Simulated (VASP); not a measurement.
# WO (P1) in VASP: single point with PBE

Aim: the single point of WO with PBE.

Everything below comes from runs of VASP 6.6.1. Logs are shortened: lines on timing, memory, paths and dates and some standing lists are left out, and cuts for length are marked.

## 1. The cell of the first run

The typed cell holds 2 atoms: a = 4.200 Å, b = 4.200 Å, c = 4.200 Å, α = 90.00°, β = 90.00°, γ = 90.00°.

## 2. Single point, PBE

INCAR reads:

```
PREC = Accurate
ENCUT = 600
EDIFF = 1E-6
ISMEAR = -1
SIGMA = 0.3
LREAL = False
LASPH = True
NELM = 120
ALGO = Normal
ISIF = 2
LWAVE = False
LCHARG = False
GGA = PE
NBANDS = 17
GGA_COMPAT = False
```

KPOINTS reads:

```
Automatic mesh
0
Gamma
  1 1 1
```

POSCAR reads:

```
WO
1.0
    4.2000000000      0.0000000000      0.0000000000
    0.0000000000      4.2000000000      0.0000000000
    0.0000000000      0.0000000000      4.2000000000
W O
1 1
Direct
    0.0000000000      0.0000000000      0.0000000000
    0.2912993390      0.1747796034      0.1310847026
```

Potentials or basis: VASP PAW PBE potentials, release 64 (W_sv, O).

The run is started by

```sh
> cat potpaw_PBE.64/W_sv/POTCAR potpaw_PBE.64/O/POTCAR > POTCAR
> mpirun -np 1 vasp_gam > vasp.out
```

OUTCAR:

```text
PREC = Accurate
   ENCUT = 600
   EDIFF = 1E-6
   ISMEAR = -1
   LREAL = False
   LASPH = True
   NELM = 120
   ISIF = 2
   GGA = PE

 ion  position               nearest neighbor table
   1  0.000  0.000  0.000-   2 1.53
   2  0.291  0.175  0.131-   1 1.53

  LATTYP: Found a simple cubic cell.
 ALAT       =     4.2000000000

  Lattice vectors:

 A1 = (   4.2000000000,   0.0000000000,   0.0000000000)
 A2 = (   0.0000000000,   4.2000000000,   0.0000000000)
 A3 = (   0.0000000000,   0.0000000000,   4.2000000000)

Analysis of symmetry for initial positions (statically):
=====================================================================
 Subroutine PRICEL returns:
 Original cell was already a primitive cell.

 Routine SETGRP: Setting up the symmetry group for a
 simple cubic supercell.

 Subroutine GETGRP returns: Found  1 space group operations
 (whereof  1 operations were pure point group operations)
 out of a pool of 48 trial point group operations.

The static configuration has the point symmetry C_1 .

Analysis of symmetry for dynamics (positions and initial velocities):
=====================================================================
 Subroutine PRICEL returns:
 Original cell was already a primitive cell.

 Routine SETGRP: Setting up the symmetry group for a
 simple cubic supercell.

 Subroutine GETGRP returns: Found  1 space group operations
 (whereof  1 operations were pure point group operations)
 out of a pool of 48 trial point group operations.

The dynamic configuration has the point symmetry C_1 .

 Subroutine INISYM returns: Found  1 space group operations
 (whereof  1 operations are pure point group operations),
 and found     1 'primitive' translations

----------------------------------------------------------------------------------------

                                     Primitive cell

  volume of cell :      74.0880

  direct lattice vectors                    reciprocal lattice vectors
     4.200000000  0.000000000  0.000000000     0.238095238  0.000000000  0.000000000
     0.000000000  4.200000000  0.000000000     0.000000000  0.238095238  0.000000000
     0.000000000  0.000000000  4.200000000     0.000000000  0.000000000  0.238095238
[... 51 lines left out ...]
   PREC   = accura    normal or accurate (medium, high low for compatibility)
   ISTART =      0    job   : 0-new  1-cont  2-samecut
   ICHARG =      2    charge: 1-file 2-atom 10-const
   ISPIN  =      1    spin polarized calculation?
   LNONCOLLINEAR =      F non collinear calculations
   LSORBIT =      F    spin-orbit coupling
   LASPH  =      T    aspherical Exc in radial PAW
   ENCUT  =  600.0 eV  44.10 Ry    6.64 a.u.   8.39  8.39  8.39*2*pi/ulx,y,z
   NELM   =    120;   NELMIN=  2; NELMDL= -5     # of ELM steps
   EDIFF  = 0.1E-05   stopping-criterion for ELM
   LREAL  =      F    real-space projection
   EDIFFG = 0.1E-04   stopping-criterion for IOM
   NSW    =      0    number of steps for IOM
   IBRION =     -1    ionic relax: 0-MD 1-quasi-New 2-CG
   NFREE  =      0    steps in history (QN), initial steepest desc. (CG)
   ISIF   =      2    stress and relaxation
   ISYM   =      2    0-nonsym 1-usesym 2-fastsym
   POTIM  = 0.5000    time-step for ionic-motion
   TEBEG  =    0.0;   TEEND  =   0.0 temperature during run
   PSTRESS=    0.0 pullay stress
   NELECT =      20.0000    total number of electrons
   NUPDOWN=      -1.0000    fix difference up-down
   EMIN   =  10.00;   EMAX   =-10.00  energy-range for DOS
   EFERMI =   0.00;   METHOD = LEGACY
   ISMEAR =    -1;   SIGMA  =   0.30  broadening in eV -4-tet -1-fermi 0-gaus
   EFERMI_NEDOS =   21; number of points for ismear=-14 and -15
   IALGO  =     38    algorithm
   IMIX   =      4    mixing-type and parameters
     AMIX     =   0.40;   BMIX     =  1.00
     AMIX_MAG =   1.60;   BMIX_MAG =  1.00
  volume/ion in A,a.u.               =      37.04       249.99
  Fermi-wavevector in a.u.,A,eV,Ry     =   1.058040  1.999406 15.231032  1.119449
  Thomas-Fermi vector in A             =   2.193335
   LORBIT       =      0    0 simple, 1 ext, 2 COOP (PROOUT), +10 PAW based schemes
   GGA     = PE    functional components
   LHFCALC =     F    Hartree Fock is set to
   AEXX    =    0.0000 exact exchange contribution
   IVDW    =     0    specifies the selected vdW correction
   LEPSILON=     F    determine dielectric tensor
   LRPA    =     F    only Hartree local field effects (RPA)
 non-spin polarized calculation
  energy-cutoff  :      600.00
  volume of cell :       74.09
 maximum number of plane-waves:      1259
 NGX is ok and might be reduce to    36
   NGX = 17   NGY = 17   NGZ = 17

 number of electron      20.0000002 magnetization

 Free energy of the ion-electron system (eV)
  ---------------------------------------------------
  ext. energy  EPLUGINS =         0.00000000
  ---------------------------------------------------
  free energy    TOTEN  =       -16.48653248 eV

  energy without entropy =      -15.78921259  energy(sigma->0) =      -16.13787253

 E-fermi :  -0.1595     XC(G=0):  -7.1927

 val. band max:       -0.4747015469   @ k =   0.0000   0.0000   0.0000
 cond. band min:       0.1557290753   @ k =   0.0000   0.0000   0.0000
 fundamental gap:      0.6304306222
 Fermi energy:        -0.1594641450

 k-point     1 :       0.0000    0.0000    0.0000
  band No.  band energies     occupation
      1     -75.4123      2.00000
      2     -41.2260      2.00000
      3     -39.2335      2.00000
      4     -39.1608      2.00000
      5     -19.8986      2.00000
      6      -7.0546      2.00000
[... 9 lines left out ...]
     16       7.0205      0.00000
     17       8.5995      0.00000

------------------------ aborting loop because EDIFF is reached ----------------------------------------

  FORCE on cell =-STRESS in cart. coord.  units (eV):
  Direction    XX          YY          ZZ          XY          YZ          ZX
  --------------------------------------------------------------------------------------
  -------------------------------------------------------------------------------------
  Total        9.7941885      0.5199861     -2.5108936      7.5979393      3.5226225      5.5105578
  in kB      211.8025426     11.2448695    -54.2988978    164.3079325     76.1778687    119.1676218
  external PRESSURE =      56.2495048 kB  Pullay stress =       0.0000000 kB

 VOLUME and BASIS-vectors are now :
 -----------------------------------------------------------------------------
  energy-cutoff  :      600.00
  volume of cell :       74.09
      direct lattice vectors                 reciprocal lattice vectors
     4.200000000  0.000000000  0.000000000     0.238095238  0.000000000  0.000000000
     0.000000000  4.200000000  0.000000000     0.000000000  0.238095238  0.000000000
     0.000000000  0.000000000  4.200000000     0.000000000  0.000000000  0.238095238

 POSITION                                       TOTAL-FORCE (eV/Angst)
 -----------------------------------------------------------------------------------
      0.00000      0.00000      0.00000       -10.833402     -6.818776     -4.940184
      1.22346      0.73407      0.55056        10.833402      6.818776      4.940184
 -----------------------------------------------------------------------------------
    total drift:                                0.000505      0.000111     -0.000171

  FREE ENERGIE OF THE ION-ELECTRON SYSTEM (eV)
  ---------------------------------------------------
  free  energy   TOTEN  =       -16.4865324760 eV

  energy  without entropy=      -15.7892125930  energy(sigma->0) =      -16.13787253
```

OSZICAR:

```text
N       E                     dE             d eps       ncg     rms          rms(c)
DAV:   1     0.197038942823E+03    0.19704E+03   -0.12659E+04    34   0.123E+03
DAV:   2    -0.905270811900E+01   -0.20609E+03   -0.20255E+03    43   0.317E+02
DAV:   3    -0.195659835514E+02   -0.10513E+02   -0.10473E+02    43   0.722E+01
DAV:   4    -0.196891989462E+02   -0.12322E+00   -0.12317E+00    36   0.953E+00
DAV:   5    -0.196908940376E+02   -0.16951E-02   -0.16949E-02    35   0.116E+00    0.393E+01
DAV:   6    -0.169221199472E+02    0.27688E+01   -0.11663E+01    34   0.349E+01    0.124E+01
DAV:   7    -0.166107967479E+02    0.31132E+00   -0.20540E+00    34   0.145E+01    0.114E+01
DAV:   8    -0.164872206992E+02    0.12358E+00   -0.39403E-01    36   0.681E+00    0.131E+00
DAV:   9    -0.164856851048E+02    0.15356E-02   -0.29173E-02    34   0.162E+00    0.334E-01
DAV:  10    -0.164864289105E+02   -0.74381E-03   -0.29087E-03    42   0.559E-01    0.155E-01
DAV:  11    -0.164865153581E+02   -0.86448E-04   -0.67300E-04    35   0.261E-01    0.537E-02
DAV:  12    -0.164865280126E+02   -0.12655E-04   -0.89861E-05    34   0.904E-02    0.100E-02
DAV:  13    -0.164865312026E+02   -0.31900E-05   -0.10012E-05    35   0.281E-02    0.387E-03
DAV:  14    -0.164865324684E+02   -0.12659E-05   -0.17863E-06    26   0.950E-03    0.169E-03
DAV:  15    -0.164865324760E+02   -0.75188E-08   -0.17005E-07    18   0.455E-03
   1 F= -.16486532E+02 E0= -.16137873E+02  d E =-.697320E+00
```

stdout:

```text
POSCAR found type information on POSCAR W O
 POSCAR found :  2 types and       2 ions
 scaLAPACK will be used
 LDA part: xc-table for (Slater+PW92), standard interpolation
 POSCAR, INCAR and KPOINTS ok, starting setup
 FFT: planning ... GRIDC
 FFT: planning ... GRID_SOFT
 FFT: planning ... GRID
 WAVECAR not read
 entering main loop
```

It used 13 s of CPU time on 1 thread of Intel Xeon 8259CL (shared host).

What came out:

| Item | Value |
| --- | --- |
| Free energy | -16.4865 eV |
| Pressure | 5.6 GPa |
| Largest force | 13.721 eV/Å |
| Band gap on the k mesh | 0.63 eV |

Forces in eV/Å, atoms in the order of the input:
```
W   -10.833  -6.819  -4.940
O    10.833   6.819   4.940
```

Levels at points of the mesh, in eV from the valence-band top:
```tsv
k point	band 6	band 7	band 8	band 9	band 10	band 11	band 12	band 13	band 14	band 15
(0.00, 0.00, 0.00)	-6.58	-6.17	-5.91	-1.72	0.00	0.63	2.40	2.96	4.19	6.82
```

Caveat: the k points lie up to 1.50 Å⁻¹ apart; spin-orbit coupling is left out, which moves the levels of the heavy elements; forces of over 1 eV/Å act on the atoms, so gaps and moduli don't describe the material at rest. A k mesh can miss the band edges.
